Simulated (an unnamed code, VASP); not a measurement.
# One calculation of Ta8N9, two programs

```
CELL_PARAMETERS angstrom
0.00000 4.41727 -4.41727
4.41727 4.41727 0.00000
4.41727 0.00000 -4.41727
ATOMIC_POSITIONS crystal
Ta 0.20861 0.78392 0.25264
Ta 0.27619 0.22750 0.24075
Ta 0.72943 0.77459 0.25323
Ta 0.76140 0.22913 0.25608
Ta 0.28538 0.70655 0.75287
Ta 0.25400 0.27022 0.74741
Ta 0.77184 0.75258 0.72576
Ta 0.73066 0.25974 0.75129
N 0.99650 0.01532 0.52396
N 0.01670 0.50154 0.44120
N 0.47941 0.01096 0.52962
N 0.51708 0.49494 0.46190
N 0.02185 0.94091 0.98280
N 0.00301 0.51476 0.03878
N 0.51274 0.97770 0.97766
N 0.44248 0.51979 0.05247
N 0.87407 0.37262 0.87555
```

Alike in both runs: functional PBE; k mesh 5 × 5 × 5; occupations gaussian, width 0.1 eV; no spin polarisation.

The unnamed code relaxed the structure, and its values are those at the end. VASP's run is a single point on that final structure, the one shown.

```csv
,VASP,unnamed code
version,VASP 6.6.1,unnamed code
potentials or method,"VASP PAW PBE potentials, release 64 (Ta_pv, N)","scalar-relativistic, plane waves, PAW"
plane-wave cutoff (eV),520,420
valence electrons in the cell,133,149
```

```tsv
	VASP	unnamed code	unnamed code less VASP
gap on the k mesh at the Fermi level (eV)	none	none	-
rms of the force components (eV/Å)	0.022	0.005	-0.0171
```

A gap of «none» marks a metal or a gap that the smearing closes. With one functional, cell and mesh, what is left measures potentials, basis and numerics. VASP's potentials hold 133 valence electrons a cell and the unnamed code's 149, so a difference there can come from the potentials and not from the codes.

Spin-orbit coupling is off throughout.

How long it took:

|  | unnamed code | VASP |
| --- | --- | --- |
| wall time | 8.4 min | not given |
| run on | 4 threads | 1 core |
| processor | Intel Xeon Platinum 8488C (Sapphire Rapids) | Intel Xeon 8259CL |
| launch command | `dft run input.yaml --threads 4 --pin off --max-ram 10240MiB --backend cpu --events-out ev --progress --plain --runs-dir out` | `mpirun -np 1 vasp_std > vasp.out` |

Each time is that of a single run on a shared host, so it is rough. The unnamed code's time covers its whole relaxation, of 21 steps. The unnamed code was a development build. These times show the scale of the cost.
